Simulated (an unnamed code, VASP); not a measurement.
**GeSb2Te4 in VASP and in the unnamed code**

The input INCAR:

```
  PREC = Accurate
  ENCUT = 600
  EDIFF = 1E-6
  ISMEAR = 0
  SIGMA = 0.1
  LREAL = F
  LASPH = T
  NELM = 60
  ALGO = Normal
  ISIF = 3
  LWAVE = F
  LCHARG = F
  GGA = PE
  IBRION = 2
  NSW = 90
  EDIFFG = -0.04
```

The input KPOINTS:

```
Automatic mesh
0
Gamma
  4 4 4
```

Contents of POSCAR:

```
GeSb2Te4
1.0
    0.0000000000      5.0788292500      5.0788292500
    5.0788292500      0.0000000000      5.0788292500
    5.0788292500      5.0788292500      0.0000000000
Ge Sb Te
1 2 4
Direct
    0.2500000000      0.2500000000      0.2500000000
    0.5000000000      0.5000000000      0.5000000000
    0.0000000000      0.0000000000      0.0000000000
    0.3690918100      0.3690918100      0.3690918100
    0.3690918100      0.3690918100      0.8927245600
    0.3690918100      0.8927245600      0.3690918100
    0.8927245600      0.3690918100      0.3690918100
```

Input for the unnamed code:

```yaml
crystal:
  lattice:
    - [0.0, 5.07882925, 5.07882925]
    - [5.07882925, 0.0, 5.07882925]
    - [5.07882925, 5.07882925, 0.0]
  atoms:
    - { symbol: Ge, position: [0.25, 0.25, 0.25] }
    - { symbol: Sb, position: [0.5, 0.5, 0.5] }
    - { symbol: Sb, position: [0.0, 0.0, 0.0] }
    - { symbol: Te, position: [0.36909181, 0.36909181, 0.36909181] }
    - { symbol: Te, position: [0.36909181, 0.36909181, 0.89272456] }
    - { symbol: Te, position: [0.36909181, 0.89272456, 0.36909181] }
    - { symbol: Te, position: [0.89272456, 0.36909181, 0.36909181] }
basis:
  ecutwfc: 420
kpoints:
  mp_grid: { grid: [4, 4, 4] }
hamiltonian:
  xc: pbe
scf:
  occupations: { method: gaussian, width: 0.1 }
  lower_state_search: "off"
output:
  forces: true
  stress: true
  eigenvalues: true
relax:
  adjacent_minimum: "off"
  f_tol: 0.04
  max_steps: 70
  cell: { stress_tol: 0.4 }
```

Alike in both runs: task relaxation of cell and atoms; functional PBE; k mesh 4 × 4 × 4; occupations gaussian, width 0.1 eV; no spin polarisation.

```csv
,VASP,unnamed code
version,VASP 6.6.1,unnamed code
potentials or method,"VASP PAW PBE potentials, release 64 (Ge_d, Sb, Te)","scalar-relativistic, plane waves, PAW"
plane-wave cutoff (eV),600,420
valence electrons in the cell,48,108
```

|  | VASP | unnamed code | unnamed code less VASP |
| --- | --- | --- | --- |
| gap on the k mesh at the Fermi level, each at its own relaxed structure (eV) | none | none | - |
| relaxed volume (Å³/atom) | 71.40 | 72.76 | +1.363 |
| relaxed length of the cell vector where the two differ most in proportion (Å) | 8.908 | 8.964 | +0.0563 |

A gap of «none» marks a metal or a gap that the smearing closes. VASP's potentials hold 48 valence electrons a cell and the unnamed code's 108, so a difference there can come from the potentials and not from the codes.

Spin-orbit coupling is off throughout. Noted on VASP's run: the volume moved by over 15 %.

How long it took:

|  | VASP | unnamed code |
| --- | --- | --- |
| wall time | not given | 123 s |
| run on | 1 core | 1 thread |
| processor | Intel Xeon Platinum 8259CL (Skylake/Cascade Lake) | AMD EPYC 7R13 (Zen 3) |
| launch command | `mpirun -np 1 vasp_std > vasp.out` | `dft run input.yaml --threads 1 --pin off --max-ram 2560MiB --backend cpu --events-out ev --progress --plain --runs-dir out` |

Each run was timed once on a shared host, so it is rough. The unnamed code's time covers its whole relaxation, of 9 steps. The unnamed code was a development build.
